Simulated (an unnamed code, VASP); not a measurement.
## Two plane-wave programs on Sb3Se

```
Sb Se
1.0
     0.00000    3.71000    3.71000
     3.71000    0.00000    3.71000
     3.71000    3.71000    0.00000
Sb Se
3 1
Direct
  0.50000 0.50000 0.50000
  0.75000 0.75000 0.75000
  0.25000 0.25000 0.25000
  0.00000 0.00000 0.00000
```

Change from the starting cell: species swapped into the SmMg3 type (Fm-3m, No. 225).

Alike in both runs: functional PBE; k mesh 12 × 12 × 12; occupations gaussian, width 0.1 eV; no spin polarisation.

The unnamed code relaxed the structure, and its values are those at the end. VASP's run is a single point on that final structure, the one shown.

|  | VASP | unnamed code |
| --- | --- | --- |
| version | VASP 6.6.1 | unnamed code |
| potentials or method | VASP PAW PBE potentials, release 64 (Sb, Se) | scalar-relativistic, plane waves, PAW |
| plane-wave cutoff (eV) | 520 | 420 |
| valence electrons in the cell | 21 | 61 |

The unnamed code gave:

| Property | Result |
| --- | --- |
| gap on the k mesh at the Fermi level (eV) | none |
| pressure (GPa) | 0.0 |

Task: Estimate VASP's values.

Result: gap on the k mesh at the Fermi level (eV): none; pressure (GPa): -0.1.

A gap of «none» marks a metal or a gap that the smearing closes. VASP's potentials hold 21 valence electrons a cell and the unnamed code's 61, so a difference there can come from the potentials and not from the codes.

Spin-orbit coupling is off throughout.

Cost of the runs:

- unnamed code: 69 s of wall time on 1 thread of an Arm Neoverse V1, started by `dft run input.yaml --threads 1 --pin off --max-ram 2560MiB --backend cpu --events-out ev --progress --plain --runs-dir out`.

Each run was timed once on a shared host, so it is rough. The unnamed code's time covers its whole relaxation, of 4 steps. The unnamed code was a development build. These times show the scale of the cost.
